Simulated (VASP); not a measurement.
C: single point with r2SCAN

Crystal: C.

```
CELL_PARAMETERS angstrom
2.55354 1.47429 6.68960
-2.55354 1.47429 6.68960
0.00000 -2.94857 6.68960
ATOMIC_POSITIONS crystal
C 0.92426 0.65126 0.92426
C 0.92426 0.92426 0.65126
C 0.65126 0.92426 0.92426
C 0.07574 0.34874 0.07574
C 0.34874 0.07574 0.07574
C 0.07574 0.07574 0.34874
C 0.15143 0.69640 0.15143
C 0.15143 0.15143 0.69640
C 0.69640 0.15143 0.15143
C 0.84857 0.30360 0.84857
C 0.30360 0.84857 0.84857
C 0.84857 0.84857 0.30360
```

```
Program                : VASP 6.6.1
Task                   : single point
Functional             : r2SCAN
Potentials or basis    : VASP PAW PBE potentials, release 64 (C)
Cutoff                 : 520 eV
k mesh                 : 6 × 6 × 6
Occupations            : gaussian, width 0.1 eV
Spin                   : no spin polarisation
Dipole correction      : no
Further INCAR settings : ALGO = Normal; EDIFF = 1e-06; NBANDS = 36
```

- Pressure: 0.5 GPa
- Largest force: 0.137 eV/Å
- Band gap on the k mesh: zero (bands 24 and 25 overlap by 0.02 eV)

Forces on the atoms (eV/Å):
```
C    0.118 -0.068 -0.002
C    0.000  0.137 -0.002
C   -0.118 -0.068 -0.002
C   -0.118  0.068  0.002
C    0.118  0.068  0.002
C    0.000 -0.137  0.002
C    0.079 -0.046 -0.004
C    0.000  0.092 -0.004
C   -0.079 -0.046 -0.004
C   -0.079  0.046  0.004
C    0.079  0.046  0.004
C    0.000 -0.092  0.004
```

Stress tensor (GPa, compression positive):
```
0.70 0.00 0.00
0.00 0.70 0.00
0.00 0.00 0.11
```

Levels at points of the mesh, in eV from the Fermi level:
| k point | band 21 | band 22 | band 23 | band 24 | band 25 | band 26 | band 27 | band 28 |
| --- | --- | --- | --- | --- | --- | --- | --- | --- |
| (0.00, 0.00, 0.00) | -1.59 | -1.59 | -0.36 | -0.36 | 0.41 | 0.41 | 3.48 | 3.48 |
| (0.50, 0.00, 0.00) | -2.34 | -1.80 | -0.53 | -0.05 | 0.38 | 1.21 | 3.11 | 3.37 |
| (0.50, 0.50, 0.00) | -2.38 | -2.07 | -0.20 | -0.02 | 0.38 | 1.20 | 2.91 | 3.38 |
| (0.50, 0.50, 0.50) | -1.78 | -1.78 | 0.01 | 0.01 | 0.35 | 0.35 | 3.50 | 3.50 |

It took 48 min on 1 thread of Intel Xeon 8259CL, with other jobs on the host, peak memory 0.46 GiB.

Caveat: the PAW data sets were made with another functional, which shifts forces and pressure a little.
